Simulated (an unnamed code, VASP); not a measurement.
GaN: VASP beside the unnamed code

```xyz
2
Lattice="3.1478 0.0000 0.0000 -1.5739 2.7261 0.0000 0.0000 0.0000 21.3200" Properties=species:S:1:pos:R:3 pbc="T T T"
Ga    0.0000    1.8174   13.6202
N     0.0000    0.0000   13.6593
```

Alike in both runs: task single point; functional PBEsol; dispersion D3(BJ); k mesh 12 × 12 × 1; occupations gaussian, width 0.04 eV; no spin polarisation.

|  | VASP | unnamed code |
| --- | --- | --- |
| version | VASP 6.6.1 | unnamed code |
| potentials or method | VASP PAW PBE potentials, release 64 (Ga_d, N), cutoff 520 eV | scalar-relativistic, plane waves, PAW |
| valence electrons in the cell | 18 | 18 |

The unnamed code gave:

* gap on the k mesh at the Fermi level (eV): 2.51
* least direct gap on the mesh (eV): 2.67
* rms of the force components (eV/Å): 0.078

Which values does VASP return?

gap on the k mesh at the Fermi level (eV): 2.52; least direct gap on the mesh (eV): 2.68; rms of the force components (eV/Å): 0.081.

VASP's potentials were made for PBE, not for PBEsol, and the unnamed code warns of the same on its side. Atom by atom the forces differ by 0.003 eV/Å (rms over components). The unnamed code's warnings: xc potential rough in thin density.

Time and hardware:

|  | VASP | unnamed code |
| --- | --- | --- |
| wall time | not given | 1.3 s |
| run on | 1 core | 2 threads |
| processor | Intel Xeon 8259CL | AMD EPYC 9R45 (Zen 5) |
| launch command | `mpirun -np 1 vasp_std > vasp.out` | `dft run input.yaml --threads 2 --pin off --max-ram 5120MiB --backend cpu --events-out ev --progress --plain --runs-dir out` |

Each time is that of a single run on a shared host, so it is rough. A run may also have computed things that aren't shown. The unnamed code was a development build. These times show the scale of the cost.
